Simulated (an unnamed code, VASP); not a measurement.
# One calculation of Y2C5, two programs

```
Y C
1.0
     0.00000    3.95574    3.95574
     3.95574    0.00000    3.95574
     3.95574    3.95574    0.00000
Y C
2 5
Direct
  0.75000 0.75000 0.75000
  0.00000 0.00000 0.00000
  0.15461 0.15461 0.15461
  0.15461 0.15461 0.53616
  0.15461 0.53616 0.15461
  0.53616 0.15461 0.15461
  0.50000 0.50000 0.50000
```

Alike in both runs: task relaxation of cell and atoms; functional PBE; k mesh 4 × 4 × 4; occupations gaussian, width 0.1 eV; no spin polarisation.

|  | VASP | unnamed code |
| --- | --- | --- |
| version | VASP 6.6.1 | unnamed code |
| potentials or method | VASP PAW PBE potentials, release 64 (Y_sv, C), cutoff 600 eV | scalar-relativistic, plane waves, PAW |
| valence electrons in the cell | 42 | 42 |

The unnamed code gave:

- gap on the k mesh at the Fermi level, each at its own relaxed structure (eV): none
- relaxed volume (Å³/atom): 14.45
- relaxed cell length with the largest relative difference (Å): 5.230

Q: Estimate VASP's values.

A: gap on the k mesh at the Fermi level, each at its own relaxed structure (eV): none; relaxed volume (Å³/atom): 14.40; relaxed cell length with the largest relative difference (Å): 5.224.

A gap of «none» marks a metal or a gap that the smearing closes.

Noted on VASP's run: the volume moved by over 15 %.

Time and hardware:

- unnamed code: 20 s of wall time on 1 thread of an Intel Xeon Platinum 8259CL (Skylake/Cascade Lake), started by `dft run input.yaml --threads 1 --pin off --max-ram 2048MiB --backend cpu --events-out ev --progress --plain --runs-dir out`.

Each run was timed once on a shared host, so it is rough. The unnamed code's time covers its whole relaxation, of 8 steps. The unnamed code was a development build.
